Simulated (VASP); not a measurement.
# ZrTa (Pm-3m) in VASP: notebook

ZrTa is run at these levels: PBE; tasks: single point, relaxation of cell and atoms.

All numbers are computed with VASP 6.6.1; they aren't measurements. Logs are shortened: lines on timing, memory, paths and dates and some standing lists are left out, and cuts for length are marked.

**1. The cell of the first run**

The structure is cubic, space group Pm-3m (No. 221). The conventional cell has a = 3.233 Å, b = 3.233 Å, c = 3.233 Å, α = 90.00°, β = 90.00°, γ = 90.00°. Within 3.7 Å of Zr (site symmetry m-3m) lie 8 Ta at 2.80 Å and 6 Zr at 3.23 Å. Within 3.7 Å of Ta (site symmetry m-3m) lie 8 Zr at 2.80 Å and 6 Ta at 3.23 Å.

**2. Single point, PBE**

The input, INCAR:

```
SYSTEM = ZrTa
ALGO = Normal
EDIFF = 1E-7
ENCUT = 520
GGA = PE
ISIF = 2
ISMEAR = 0
LASPH = .True.
LCHARG = .False.
LREAL = .False.
LWAVE = .False.
NBANDS = 18
NELM = 80
PREC = Accurate
SIGMA = 0.1
```

The input, KPOINTS:

```
k-points
0
Gamma
  6 6 6
  0 0 0
```

The input, POSCAR:

```
ZrTa
1.0
    3.2334679053      0.0000000000      0.0000000000
    0.0000000000      3.2334679053      0.0000000000
    0.0000000000      0.0000000000      3.2334679053
Zr Ta
1 1
Direct
    0.0000000000      0.0000000000      0.0000000000
    0.5000000000      0.5000000000      0.5000000000
```

Potentials or basis: VASP PAW PBE potentials, release 64 (Zr_sv, Ta_pv).

Run with:

```sh
cat potpaw_PBE.64/Zr_sv/POTCAR potpaw_PBE.64/Ta_pv/POTCAR > POTCAR
mpirun -np 1 vasp_std > vasp.out
```

OUTCAR:

```text
SYSTEM = ZrTa
   EDIFF = 1E-7
   ENCUT = 520
   GGA = PE
   ISIF = 2
   ISMEAR = 0
   LASPH = .True.
   LREAL = .False.
   NELM = 80
   PREC = Accurate

 ion  position               nearest neighbor table
   1  0.000  0.000  0.000-   2 2.80   2 2.80   2 2.80   2 2.80   2 2.80   2 2.80   2 2.80   2 2.80

   2  0.500  0.500  0.500-   1 2.80   1 2.80   1 2.80   1 2.80   1 2.80   1 2.80   1 2.80   1 2.80

  LATTYP: Found a simple cubic cell.
 ALAT       =     3.2334679053

  Lattice vectors:

 A1 = (   3.2334679053,   0.0000000000,   0.0000000000)
 A2 = (   0.0000000000,   3.2334679053,   0.0000000000)
 A3 = (   0.0000000000,   0.0000000000,   3.2334679053)

Analysis of symmetry for initial positions (statically):
=====================================================================
 Subroutine PRICEL returns:
 Original cell was already a primitive cell.

 Routine SETGRP: Setting up the symmetry group for a
 simple cubic supercell.

 Subroutine GETGRP returns: Found 48 space group operations
 (whereof 48 operations were pure point group operations)
 out of a pool of 48 trial point group operations.

The static configuration has the point symmetry O_h .

Analysis of symmetry for dynamics (positions and initial velocities):
=====================================================================
 Subroutine PRICEL returns:
 Original cell was already a primitive cell.

 Routine SETGRP: Setting up the symmetry group for a
 simple cubic supercell.

 Subroutine GETGRP returns: Found 48 space group operations
 (whereof 48 operations were pure point group operations)
 out of a pool of 48 trial point group operations.

The dynamic configuration has the point symmetry O_h .

 Subroutine INISYM returns: Found 48 space group operations
 (whereof 48 operations are pure point group operations),
 and found     1 'primitive' translations

----------------------------------------------------------------------------------------

                                     Primitive cell

  volume of cell :      33.8069

  direct lattice vectors                    reciprocal lattice vectors
     3.233467905  0.000000000  0.000000000     0.309265479  0.000000000  0.000000000
     0.000000000  3.233467905  0.000000000     0.000000000  0.309265479  0.000000000
     0.000000000  0.000000000  3.233467905     0.000000000  0.000000000  0.309265479

  length of vectors
[... 74 lines left out ...]
   LASPH  =      T    aspherical Exc in radial PAW
   ENCUT  =  520.0 eV  38.22 Ry    6.18 a.u.   6.01  6.01  6.01*2*pi/ulx,y,z
   NELM   =     80;   NELMIN=  2; NELMDL= -5     # of ELM steps
   EDIFF  = 0.1E-06   stopping-criterion for ELM
   LREAL  =      F    real-space projection
   EDIFFG = 0.1E-05   stopping-criterion for IOM
   NSW    =      0    number of steps for IOM
   IBRION =     -1    ionic relax: 0-MD 1-quasi-New 2-CG
   NFREE  =      0    steps in history (QN), initial steepest desc. (CG)
   ISIF   =      2    stress and relaxation
   ISYM   =      2    0-nonsym 1-usesym 2-fastsym
   POTIM  = 0.5000    time-step for ionic-motion
   TEBEG  =    0.0;   TEEND  =   0.0 temperature during run
   PSTRESS=    0.0 pullay stress
   NELECT =      23.0000    total number of electrons
   NUPDOWN=      -1.0000    fix difference up-down
   EMIN   =  10.00;   EMAX   =-10.00  energy-range for DOS
   EFERMI =   0.00;   METHOD = LEGACY
   ISMEAR =     0;   SIGMA  =   0.10  broadening in eV -4-tet -1-fermi 0-gaus
   EFERMI_NEDOS =   21; number of points for ismear=-14 and -15
   IALGO  =     38    algorithm
   IMIX   =      4    mixing-type and parameters
     AMIX     =   0.40;   BMIX     =  1.00
     AMIX_MAG =   1.60;   BMIX_MAG =  1.00
  volume/ion in A,a.u.               =      16.90       114.07
  Fermi-wavevector in a.u.,A,eV,Ry     =   1.439844  2.720911 28.206943  2.073152
  Thomas-Fermi vector in A             =   2.558655
   LORBIT       =      0    0 simple, 1 ext, 2 COOP (PROOUT), +10 PAW based schemes
   GGA     = PE    functional components
   LHFCALC =     F    Hartree Fock is set to
   AEXX    =    0.0000 exact exchange contribution
   IVDW    =     0    specifies the selected vdW correction
   LEPSILON=     F    determine dielectric tensor
   LRPA    =     F    only Hartree local field effects (RPA)
 non-spin polarized calculation
 Gauss-broadening in eV      SIGMA  =   0.10
  energy-cutoff  :      520.00
  volume of cell :       33.81
 maximum number of plane-waves:       931
   NGX = 13   NGY = 13   NGZ = 13

 number of electron      23.0000000 magnetization

 Free energy of the ion-electron system (eV)
  ---------------------------------------------------
  ext. energy  EPLUGINS =         0.00000000
  ---------------------------------------------------
  free energy    TOTEN  =       -19.27507867 eV

  energy without entropy =      -19.26097926  energy(sigma->0) =      -19.26802897

 E-fermi :   9.3176     XC(G=0): -12.7823

 val. band max:        9.2804640469   @ k =   0.5000   0.3333   0.3333
 cond. band min:       9.3825052704   @ k =   0.3333   0.1667   0.1667
 fundamental gap:      0.1020412235
 Fermi energy:         9.3176346017

 k-point     1 :       0.0000    0.0000    0.0000
  band No.  band energies     occupation
      1     -38.0711      2.00000
      2     -24.2039      2.00000
      3     -24.2039      2.00000
      4     -24.2039      2.00000
      5     -15.9758      2.00000
      6     -15.9758      2.00000
[... 397 lines left out ...]
      5     -16.5119      2.00000
      6     -16.5119      2.00000
[... 10 lines left out ...]
     17      15.7248      0.00000
     18      16.6079      0.00000

------------------------ aborting loop because EDIFF is reached ----------------------------------------

  FORCE on cell =-STRESS in cart. coord.  units (eV):
  Direction    XX          YY          ZZ          XY          YZ          ZX
  --------------------------------------------------------------------------------------
  -------------------------------------------------------------------------------------
  Total        7.3331844      7.3331844      7.3331844     -0.0000000     -0.0000000     -0.0000000
  in kB      347.5341808    347.5341808    347.5341808     -0.0000000     -0.0000000     -0.0000000
  external PRESSURE =     347.5341808 kB  Pullay stress =       0.0000000 kB

 VOLUME and BASIS-vectors are now :
 -----------------------------------------------------------------------------
  energy-cutoff  :      520.00
  volume of cell :       33.81
      direct lattice vectors                 reciprocal lattice vectors
     3.233467905  0.000000000  0.000000000     0.309265479  0.000000000  0.000000000
     0.000000000  3.233467905  0.000000000     0.000000000  0.309265479  0.000000000
     0.000000000  0.000000000  3.233467905     0.000000000  0.000000000  0.309265479

 POSITION                                       TOTAL-FORCE (eV/Angst)
 -----------------------------------------------------------------------------------
      0.00000      0.00000      0.00000         0.000000      0.000000      0.000000
      1.61673      1.61673      1.61673         0.000000      0.000000      0.000000
 -----------------------------------------------------------------------------------
    total drift:                                0.000000      0.000000     -0.000000

  FREE ENERGIE OF THE ION-ELECTRON SYSTEM (eV)
  ---------------------------------------------------
  free  energy   TOTEN  =       -19.2750786713 eV

  energy  without entropy=      -19.2609792629  energy(sigma->0) =      -19.26802897
```

OSZICAR:

```text
N       E                     dE             d eps       ncg     rms          rms(c)
DAV:   1     0.205801115554E+03    0.20580E+03   -0.12903E+04   720   0.131E+03
DAV:   2    -0.119047316591E+02   -0.21771E+03   -0.21332E+03   840   0.386E+02
DAV:   3    -0.196459431269E+02   -0.77412E+01   -0.76005E+01  1076   0.630E+01
DAV:   4    -0.198254130186E+02   -0.17947E+00   -0.17924E+00   872   0.795E+00
DAV:   5    -0.198307884943E+02   -0.53755E-02   -0.53750E-02   992   0.103E+00    0.246E+01
DAV:   6    -0.193799048629E+02    0.45088E+00   -0.64482E-01   786   0.677E+00    0.120E+01
DAV:   7    -0.192728840575E+02    0.10702E+00   -0.46847E-01   952   0.569E+00    0.111E+00
DAV:   8    -0.192742611531E+02   -0.13771E-02   -0.23829E-02   930   0.906E-01    0.745E-01
DAV:   9    -0.192752766029E+02   -0.10154E-02   -0.11038E-02   762   0.984E-01    0.239E-01
DAV:  10    -0.192750818030E+02    0.19480E-03   -0.75808E-04   768   0.267E-01    0.332E-02
DAV:  11    -0.192750783199E+02    0.34831E-05   -0.44220E-05  1116   0.483E-02    0.140E-02
DAV:  12    -0.192750789227E+02   -0.60285E-06   -0.35440E-06   908   0.157E-02    0.171E-03
DAV:  13    -0.192750787170E+02    0.20569E-06   -0.23646E-07   746   0.307E-03    0.588E-04
DAV:  14    -0.192750786713E+02    0.45737E-07   -0.15961E-08   406   0.863E-04
   1 F= -.19275079E+02 E0= -.19268029E+02  d E =-.140994E-01
```

It took 4.6 s on 1 thread of Intel Xeon 6975P-C (Granite Rapids), shared host; peak memory 0.14 GiB.

Results:

```yaml
Free_energy: -19.2751 eV
Pressure: 34.8 GPa
Band_gap_on_the_k_mesh: zero (an odd number of electrons rules out a gap without spin polarisation)
```

Levels at points of the mesh, in eV from the Fermi level:
```tsv
k point	band 7	band 8	band 9	band 10	band 11	band 12	band 13	band 14	band 15	band 16
(0.00, 0.00, 0.00)	-25.29	-6.91	-4.15	-4.15	0.98	0.98	0.98	4.52	4.52	7.78
(0.50, 0.00, 0.00)	-25.33	-3.09	-2.36	-1.51	-0.65	1.32	1.32	1.95	1.95	3.07
(0.50, 0.50, 0.00)	-25.26	-4.63	-3.81	-1.55	-1.55	2.75	2.75	4.15	4.94	5.02
(0.50, 0.50, 0.50)	-25.83	-0.92	-0.92	-0.92	-0.67	-0.67	-0.67	5.22	5.22	6.41
```

Caveat: the cell stands under pressure; spin-orbit coupling is left out, which moves the levels of the heavy elements.

**3. Single point, PBE**

This run uses another cell than the first one, of 20.37 Å³/atom.

The input, INCAR:

```
SYSTEM = ZrTa
PREC = Accurate
ENCUT = 520
EDIFF = 1E-6
ISMEAR = 0
SIGMA = 0.1
LREAL = .FALSE.
LASPH = .TRUE.
NELM = 100
ALGO = Normal
ISIF = 2
LWAVE = .FALSE.
LCHARG = .TRUE.
GGA = PE
LELF = .TRUE.
LVHAR = .TRUE.
NBANDS = 18
```

The input, KPOINTS:

```
Automatic mesh
0
G
  6 6 6
  0 0 0
```

The input, POSCAR:

```
ZrTa
1.0
    3.4407275342      0.0000000000      0.0000000000
    0.0000000000      3.4407275342      0.0000000000
    0.0000000000      0.0000000000      3.4407275342
Zr Ta
1 1
Direct
    0.0000000000      0.0000000000      0.0000000000
    0.5000000000      0.5000000000      0.5000000000
```

Potentials or basis: VASP PAW PBE potentials, release 64 (Zr_sv, Ta_pv).

Run with:

```sh
cat potpaw_PBE.64/Zr_sv/POTCAR potpaw_PBE.64/Ta_pv/POTCAR > POTCAR
mpirun -np 1 vasp_std > vasp.out
```

It took 7.3 s on 1 thread of Intel Xeon 6975P-C (Granite Rapids), shared host; peak memory 0.16 GiB.

The run converged. Its results:

```yaml
Free_energy: -19.9201 eV
Pressure: 0.1 GPa
Band_gap_on_the_k_mesh: zero (an odd number of electrons rules out a gap without spin polarisation)
```

Levels at points of the mesh, in eV from the Fermi level:
```
           k point  band 8  band 9  band 10  band 11  band 12  band 13  band 14  band 15
(0.00, 0.00, 0.00)   -6.61   -3.18    -3.18     0.88     0.88     0.88     3.80     3.80
(0.50, 0.00, 0.00)   -3.34   -2.57    -0.97    -0.22     1.05     1.05     1.66     1.66
(0.50, 0.50, 0.00)   -3.93   -3.23    -1.12    -1.12     1.62     1.62     3.31     4.03
(0.50, 0.50, 0.50)   -0.92   -0.92    -0.92    -0.84    -0.84    -0.84     4.17     4.17
```

Caveat: spin-orbit coupling is left out, which moves the levels of the heavy elements.

**4. Relaxation of cell and atoms, PBE**

The input, INCAR:

```
SYSTEM = ZrTa
PREC     = Accurate       ! precision mode
ENCUT    = 600            ! plane-wave cutoff, eV
EDIFF    = 1E-7           ! SCF threshold, eV
ISMEAR   = 0              ! smearing method
SIGMA    = 0.1            ! smearing width, eV
LREAL    = .FALSE.        ! projectors in reciprocal space
LASPH    = .TRUE.         ! aspherical terms in the spheres
NELM     = 100            ! most SCF steps
ALGO     = Normal         ! electronic algorithm
ISIF     = 3              ! what is computed and relaxed
LWAVE    = .FALSE.        ! write WAVECAR
LCHARG   = .FALSE.        ! write CHGCAR
GGA      = PE             ! functional
IBRION   = 2              ! ionic algorithm
NSW      = 90             ! ionic steps
EDIFFG   = -0.04          ! ionic threshold
```

KPOINTS is that of step 3.

The input, POSCAR:

```
ZrTa
1.0
    3.2334679053      0.0000000000      0.0000000000
    0.0000000000      3.2334679053      0.0000000000
    0.0000000000      0.0000000000      3.2334679053
Zr Ta
1 1
Direct
    0.0000000000      0.0000000000      0.0000000000
    0.5000000000      0.5000000000      0.5000000000
```

Run with:

```sh
cat potpaw_PBE.64/Zr_sv/POTCAR potpaw_PBE.64/Ta_pv/POTCAR > POTCAR
mpirun -np 1 vasp_std > vasp.out
```

Wall time 29 s (1 thread of Intel Xeon 6975P-C (Granite Rapids), shared host); peak memory 0.17 GiB.

It converged, with:

```yaml
Free_energy: -19.9175 eV
Relaxed_volume: 20.38 Å³/atom
Relaxed_cell: a = 3.441 Å, b = 3.441 Å, c = 3.441 Å, α = 90.00°, β = 90.00°, γ = 90.00°
Space_group_after_relaxing_to_0.1_Å: Pm-3m (No. 221)
Energy_gained_by_relaxing: 320.8 meV/atom
Ionic_steps: 5
Pressure_after_relaxing: 0.1 GPa
Band_gap_on_the_k_mesh: zero (an odd number of electrons rules out a gap without spin polarisation)
```

The path:
```
step  energy change (eV)  largest force (eV/Å)  pressure (GPa)  volume (Å³)
   1              0.0000                0.0000           34.77        33.81
   2              0.6364                0.0000          -22.80        55.12
   3             -0.6382                0.0000           -1.78        41.38
   4             -0.6415                0.0000           -0.38        40.91
   5             -0.6416                0.0000            0.08        40.76
```

Final structure:
```
CELL_PARAMETERS angstrom
3.44142 0.00000 0.00000
0.00000 3.44142 0.00000
0.00000 0.00000 3.44142
ATOMIC_POSITIONS crystal
Zr 0.00000 0.00000 0.00000
Ta 0.50000 0.50000 0.50000
```

Levels at points of the mesh, in eV from the Fermi level:
```
           k point  band 9  band 10  band 11  band 12  band 13  band 14
(0.00, 0.00, 0.00)   -3.17    -3.17     0.88     0.88     0.88     3.80
(0.50, 0.00, 0.00)   -2.57    -0.97    -0.22     1.05     1.05     1.66
(0.50, 0.50, 0.00)   -3.22    -1.12    -1.12     1.62     1.62     3.31
(0.50, 0.50, 0.50)   -0.91    -0.91    -0.84    -0.84    -0.84     4.16
```

Caveat: the volume moved by over 15 % at a fixed basis, so the end points are rough; spin-orbit coupling is left out, which moves the levels of the heavy elements.

**5. Overview**

| task | cell | cutoff (eV) | gap on the mesh (eV) | pressure (GPa) |
| --- | --- | --- | --- | --- |
| single point | a = 3.233 Å, 2 atoms | 520 | none | 34.8 |
| single point | a = 3.441 Å, 2 atoms | 520 | none | 0.1 |
| relaxation of cell and atoms | relaxed from a = 3.233 Å, 2 atoms | 600 | none | 0.1 |

Alike in all rows: level PBE; potentials or basis VASP PAW PBE potentials, release 64 (Zr_sv, Ta_pv); no spin polarisation; k mesh 6 × 6 × 6; smearing gaussian 0.1 eV.

Caveats: spin-orbit coupling is left out, which moves the levels of the heavy elements; the cell stands under pressure (at least some runs); the volume moved by over 15 % at a fixed basis, so the end points are rough (at least some runs).

Absolute energies hang on the potentials; compare differences alone.

The gap in the log of VASP goes by the Fermi energy; the results here count the filled bands.